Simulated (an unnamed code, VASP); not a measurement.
Two plane-wave programs on LaNb2F3

Contents of INCAR:

```
SYSTEM = LaNb2F3
  PREC = Accurate
  ENCUT = 520
  EDIFF = 1E-6
  ISMEAR = 0
  SIGMA = 0.1
  LREAL = .FALSE.
  LASPH = .TRUE.
  NELM = 80
  ALGO = Normal
  ISIF = 2
  LWAVE = .FALSE.
  LCHARG = .FALSE.
  GGA = PE
  NBANDS = 38
```

Contents of KPOINTS:

```
regular mesh
0
G
  6 6 2
  0 0 0
```

The input POSCAR:

```
LaNb2F3
1.0
    3.5964248200      0.0000000000      0.0000000000
   -1.7982124100      3.1145952600      0.0000000000
    0.0000000000      0.0000000000      8.7115072300
La Nb F
1 2 3
Direct
    0.0000000000      0.0000000000      0.0000000000
    0.3333333300      0.6666666700      0.6584866600
    0.6666666700      0.3333333300      0.3415133400
    0.3333333300      0.6666666700      0.1643901200
    0.6666666700      0.3333333300      0.8356098800
    0.0000000000      0.0000000000      0.5000000000
```

Input for the unnamed code:

```yaml
crystal:
  lattice:
    - [3.59642482, 0.0, 0.0]
    - [-1.79821241, 3.11459526, 0.0]
    - [0.0, 0.0, 8.71150723]
  atoms:
    - { symbol: La, position: [0.0, 0.0, 0.0] }
    - { symbol: Nb, position: [0.33333333, 0.66666667, 0.65848666] }
    - { symbol: Nb, position: [0.66666667, 0.33333333, 0.34151334] }
    - { symbol: F, position: [0.33333333, 0.66666667, 0.16439012] }
    - { symbol: F, position: [0.66666667, 0.33333333, 0.83560988] }
    - { symbol: F, position: [0.0, 0.0, 0.5] }
basis:
  ecutwfc: 420
kpoints:
  mp_grid: { grid: [6, 6, 2] }
hamiltonian:
  xc: pbe
scf:
  occupations: { method: gaussian, width: 0.1 }
  lower_state_search: "off"
output:
  forces: true
  stress: true
  eigenvalues: true
```

Change from the starting cell: species swapped into the Y3GeS2 type (P-3m1, No. 164).

Alike in both runs: task single point; functional PBE; k mesh 6 × 6 × 2; occupations gaussian, width 0.1 eV; no spin polarisation.

|  | VASP | unnamed code |
| --- | --- | --- |
| version | VASP 6.6.1 | unnamed code |
| potentials or method | VASP PAW PBE potentials, release 64 (La, Nb_sv, F) | scalar-relativistic, plane waves, PAW |
| plane-wave cutoff (eV) | 520 | 420 |
| valence electrons in the cell | 58 | 58 |

|  | VASP | unnamed code | unnamed code less VASP |
| --- | --- | --- | --- |
| gap on the k mesh at the Fermi level (eV) | none | none | - |
| pressure (GPa) | -3.7 | -3.3 | +0.36 |
| traceless stress, the component that is largest in VASP (GPa) | -2.50 | -2.48 | +0.015 |
| rms of the force components (eV/Å) | 0.176 | 0.176 | -0.0002 |

Atom by atom the forces differ by 0.001 eV/Å (rms over components). A gap of «none» marks a metal or a gap that the smearing closes.

The k mesh is coarse, so the values compare programs but aren't converged. Spin-orbit coupling is off throughout.

How long it took:

|  | unnamed code | VASP |
| --- | --- | --- |
| wall time | 3 s | not given |
| run on | 1 thread | 1 core |
| processor | Intel Xeon 6975P-C (Granite Rapids) | Intel Xeon Platinum 8559C (Emerald Rapids) |
| launch command | `dft run input.yaml --threads 1 --pin off --max-ram 2560MiB --backend cpu --events-out ev --progress --plain --runs-dir out` | `mpirun -np 1 vasp_std > vasp.out` |

Each run was timed once on a shared host, so it is rough. A run may also have computed things that aren't shown. The unnamed code was a development build. These times show the scale of the cost.
